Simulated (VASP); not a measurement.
# Se (P3_121) in VASP: vibrations by perturbation theory with PBE

Aim: the vibrations by perturbation theory of Se with PBE.

Program: VASP 6.6.1. These are calculated values, not measurements. Logs are shortened: lines on timing, memory, paths and dates and some standing lists are left out, and cuts for length are marked.

## 1. The cell of the first run

The structure is trigonal, space group P3_121 (No. 152). The conventional cell has a = 4.366 Å, b = 4.366 Å, c = 4.954 Å, α = 90.00°, β = 90.00°, γ = 120.00°. Within 3.1 Å of Se (site symmetry 2) lie 2 Se at 2.37 Å.

## 2. Vibrations by perturbation theory, PBE

INCAR reads:

```
  ALGO = Normal
  EDIFF = 1E-8
  ENCUT = 500
  GGA = PE
  GGA_COMPAT = F
  IBRION = 8
  ISIF = 2
  ISMEAR = 0
  LASPH = T
  LCHARG = F
  LREAL = F
  LWAVE = F
  NBANDS = 16
  NELM = 120
  NSW = 1
  PREC = Accurate
  SIGMA = 0.01
```

KPOINTS reads:

```
k-points
0
Gamma
  6 6 4
```

POSCAR reads:

```
Se
1.0
    4.3662000000      0.0000000000      0.0000000000
   -2.1831000000      3.7812400000      0.0000000000
    0.0000000000      0.0000000000      4.9536000000
Se
3
Direct
    0.2254000000      0.0000000000      0.3333333333
    0.0000000000      0.2254000000      0.6666666667
    0.7746000000      0.7746000000      0.0000000000
```

Potentials or basis: VASP PAW PBE potentials, release 64 (Se).

On the command line:

```sh
$ cat potpaw_PBE.64/Se/POTCAR > POTCAR
$ mpirun -np 1 vasp_std > vasp.out
```

OUTCAR:

```text
EDIFF = 1E-8
   ENCUT = 500
   GGA = PE
   IBRION = 8
   ISIF = 2
   ISMEAR = 0
   LASPH = T
   LREAL = F
   NELM = 120
   NSW = 1
   PREC = Accurate

 ion  position               nearest neighbor table
   1  0.225  0.000  0.333-   3 2.37   2 2.37
   2  0.000  0.225  0.667-   3 2.37   1 2.37
   3  0.775  0.775  0.000-   2 2.37   1 2.37

  LATTYP: Found a hexagonal cell.
 ALAT       =     4.3662000000
 C/A-ratio  =     1.1345334616

  Lattice vectors:

 A1 = (   4.3662000000,   0.0000000000,   0.0000000000)
 A2 = (  -2.1831000000,   3.7812400000,   0.0000000000)
 A3 = (   0.0000000000,   0.0000000000,   4.9536000000)

Analysis of symmetry for initial positions (statically):
=====================================================================
 Subroutine PRICEL returns:
 Original cell was already a primitive cell.

 Routine SETGRP: Setting up the symmetry group for a
 hexagonal supercell.

 Subroutine GETGRP returns: Found  6 space group operations
 (whereof  2 operations were pure point group operations)
 out of a pool of 24 trial point group operations.

The static configuration has the point symmetry C_2 .
 The point group associated with its full space group is D_3 .

Analysis of symmetry for dynamics (positions and initial velocities):
=====================================================================
 Subroutine PRICEL returns:
 Original cell was already a primitive cell.

 Routine SETGRP: Setting up the symmetry group for a
 hexagonal supercell.

 Subroutine GETGRP returns: Found  6 space group operations
 (whereof  2 operations were pure point group operations)
 out of a pool of 24 trial point group operations.

The dynamic configuration has the point symmetry C_2 .
 The point group associated with its full space group is D_3 .

 Subroutine INISYM returns: Found  6 space group operations
 (whereof  2 operations are pure point group operations),
 and found     1 'primitive' translations

----------------------------------------------------------------------------------------

                                     Primitive cell

  volume of cell :      81.7822

  direct lattice vectors                    reciprocal lattice vectors
     4.366200000  0.000000000  0.000000000     0.229032110  0.132231755  0.000000000
    -2.183100000  3.781240000  0.000000000     0.000000000  0.264463509  0.000000000
     0.000000000  0.000000000  4.953600000     0.000000000  0.000000000  0.201873385

  length of vectors
     4.366200000  4.366199898  4.953600000     0.264463503  0.264463509  0.201873385

  position of ions in fractional coordinates (direct lattice)
     0.225400000  0.000000000  0.333333333
     0.000000000  0.225400000  0.666666667
     0.774600000  0.774600000  0.000000000

  ion indices of the primitive-cell ions
   primitive index   ion index
                 1           1
                 2           2
                 3           3

----------------------------------------------------------------------------------------

 KPOINTS: k-points

Automatic generation of k-mesh.
[... 101 lines left out ...]
   NGX = 15   NGY = 15   NGZ = 19

--------------------------------------- Ionic step        1  -------------------------------------------

 number of electron      18.0000004 magnetization

 Free energy of the ion-electron system (eV)
  ---------------------------------------------------
  ext. energy  EPLUGINS =         0.00000000
  ---------------------------------------------------
  free energy    TOTEN  =       -10.46818492 eV

  energy without entropy =      -10.46818492  energy(sigma->0) =      -10.46818492

 E-fermi :   2.7631     XC(G=0):  -8.8420

 val. band max:        2.6896121715   @ k =   0.5000   0.0000   0.5000
 cond. band min:       3.7012336927   @ k =   0.3333   0.3333   0.5000
 fundamental gap:      1.0116215211
 Fermi energy:         2.7630782619

 k-point     1 :       0.0000    0.0000    0.0000
  band No.  band energies     occupation
      1     -13.1743      2.00000
      2      -9.0515      2.00000
      3      -9.0515      2.00000
      4      -1.1587      2.00000
      5      -1.1587      2.00000
      6      -1.0819      2.00000
[... 435 lines left out ...]
      5      -2.2757      2.00000
      6      -2.2757      2.00000
[... 8 lines left out ...]
     15      11.3033      0.00000
     16      11.3033      0.00000

------------------------ aborting loop because EDIFF is reached ----------------------------------------

  FORCE on cell =-STRESS in cart. coord.  units (eV):
  Direction    XX          YY          ZZ          XY          YZ          ZX
  --------------------------------------------------------------------------------------
  -------------------------------------------------------------------------------------
  Total        1.1744195      1.1744195      2.1153478      0.0000000      0.0000000      0.0000000
  in kB       23.0077975     23.0077961     41.4413177      0.0000000      0.0000000      0.0000000
  external PRESSURE =      29.1523038 kB  Pullay stress =       0.0000000 kB

 VOLUME and BASIS-vectors are now :
 -----------------------------------------------------------------------------
  energy-cutoff  :      500.00
  volume of cell :       81.78
      direct lattice vectors                 reciprocal lattice vectors
     4.366200000  0.000000000  0.000000000     0.229032110  0.132231755  0.000000000
    -2.183100000  3.781240000  0.000000000     0.000000000  0.264463509  0.000000000
     0.000000000  0.000000000  4.953600000     0.000000000  0.000000000  0.201873385

 POSITION                                       TOTAL-FORCE (eV/Angst)
 -----------------------------------------------------------------------------------
      0.98414      0.00000      1.65120         0.434308      0.000000     -0.000000
     -0.49207      0.85229      3.30240        -0.217154      0.376121     -0.000000
      1.69103      2.92895      0.00000        -0.217154     -0.376121      0.000000
 -----------------------------------------------------------------------------------
    total drift:                               -0.000000     -0.000000      0.000000

  FREE ENERGIE OF THE ION-ELECTRON SYSTEM (eV)
  ---------------------------------------------------
  free  energy   TOTEN  =       -10.4681849224 eV

  energy  without entropy=      -10.4681849224  energy(sigma->0) =      -10.46818492

[... ionic steps 2 to 3 ...]

--------------------------------------- Ionic step        4  -------------------------------------------

------------------------ aborting loop because EDIFF is reached ----------------------------------------

--------------------------------------- Ionic step        5  -------------------------------------------

------------------------ aborting loop because EDIFF is reached ----------------------------------------

--------------------------------------- Ionic step        6  -------------------------------------------

 Free energy of the ion-electron system (eV)
  ---------------------------------------------------
  ---------------------------------------------------
  free energy    TOTEN  =        -0.08678506 eV

  energy without entropy =       -0.08678506

------------------------ aborting loop because EDIFF is reached ----------------------------------------

 INTERNAL STRAIN TENSOR  FOR ION    1  DIRECTION 3   (eV/Angst):
 -----------------------------------------------------------------------------
    -0.00133 -4.73480-12.16228
    -4.89187  0.00528 -0.01864
   -12.04273 -0.00348 -0.00432

 INTERNAL STRAIN TENSOR FOR ION    3 for displacements in x,y,z  (eV/Angst):
          X           Y           Z          XY          YZ          ZX
  --------------------------------------------------------------------------------
  x     6.38389     3.06542     6.25021     2.95914     2.42863     4.14351
  y     5.36098    11.00572    10.82567     1.52080    -4.27083     2.40169
  z     4.16847    -4.16847     0.00000     2.32813    10.42931     6.08114

 SECOND DERIVATIVES (NOT SYMMETRIZED)
 ------------------------------------
               1X          1Y          1Z          2X          2Y          2Z          3X          3Y          3Z
  1X    -8.113518    0.000000    0.000000    4.056759   -2.637636   -1.898392    4.056759    2.637636    1.898392
  1Y     0.000000   -3.383806   -2.202767   -1.461890    1.691903    1.101384    1.461890    1.691903    1.101384
  1Z     0.000000   -2.202598   -9.429588   -1.908075    1.101299    4.714794    1.908075    1.101299    4.714794
  2X     4.058264   -1.461021   -1.903022   -4.566234    2.048025    1.907653    0.507970   -0.587004   -0.004630
  2Y    -2.636767    1.690398    1.093364    2.048025   -6.931089    1.101384    0.588742    5.240691   -2.194748
  2Z    -1.907791    1.101792    4.714794    1.907506    1.101299   -9.429588    0.000285   -2.203091    4.714794
  3X     4.058264    1.461021    1.903022    0.507970    0.587004    0.004630   -4.566234   -2.048025   -1.907653
  3Y     2.636767    1.690398    1.093364   -0.588742    5.240691   -2.194748   -2.048025   -6.931089    1.101384
  3Z     1.907791    1.101792    4.714794   -0.000285   -2.203091    4.714794   -1.907506    1.101299   -9.429588

 Eigenvectors and eigenvalues of the dynamical matrix
 ----------------------------------------------------

   1 f  =    7.197957 THz    45.226098 2PiTHz  240.098002 cm-1    29.768345 meV
             X         Y         Z           dx          dy          dz
      0.984141  0.000000  1.651200     0.577351    0.000000    0.000000
     -0.492071  0.852291  3.302400    -0.288675    0.500000    0.000001
      1.691029  2.928949  0.000000    -0.288675   -0.500000   -0.000001
[... 43 lines left out ...]
   9 f/i=    0.002666 THz     0.016749 2PiTHz    0.088917 cm-1     0.011024 meV
             X         Y         Z           dx          dy          dz
      0.984141  0.000000  1.651200     0.577305   -0.003527    0.000002
     -0.492071  0.852291  3.302400     0.577357   -0.003497    0.000297
      1.691029  2.928949  0.000000     0.577357   -0.003557   -0.000299

--------------------------------------------------------------------------------------------------------

 ELASTIC MODULI CONTR FROM IONIC RELAXATION (kBar)
 Direction    XX          YY          ZZ          XY          YZ          ZX
 --------------------------------------------------------------------------------
 XX        -405.8542   -221.1636   -414.7379      0.0000   -164.3448     -0.0000
 YY        -221.1636   -405.8542   -414.7379      0.0000    164.3448      0.0000
 ZZ        -414.7379   -414.7379   -548.6527      0.0000      0.0000      0.0000
 XY           0.0000      0.0000      0.0000    -92.9216     -0.0000   -161.9199
 YZ        -164.3448    164.3448      0.0000     -0.0000   -344.9283     -0.0000
 ZX          -0.0000      0.0000      0.0000   -161.9199     -0.0000   -344.0447
 --------------------------------------------------------------------------------
```

It took 4.9 min on 1 thread of Intel Xeon (Emerald Rapids), shared host; peak memory 0.33 GiB.

What came out:

```yaml
Highest_phonon_frequency_at_Γ: 240 cm⁻¹
```

Phonon frequencies in cm⁻¹ (negative: imaginary):
```csv
q point,frequencies
"(0.000, 0.000, 0.000)",0 0 0 94 134 134 239 239 240
```

Caveat: the cell stands under pressure or tension, which shifts response properties.
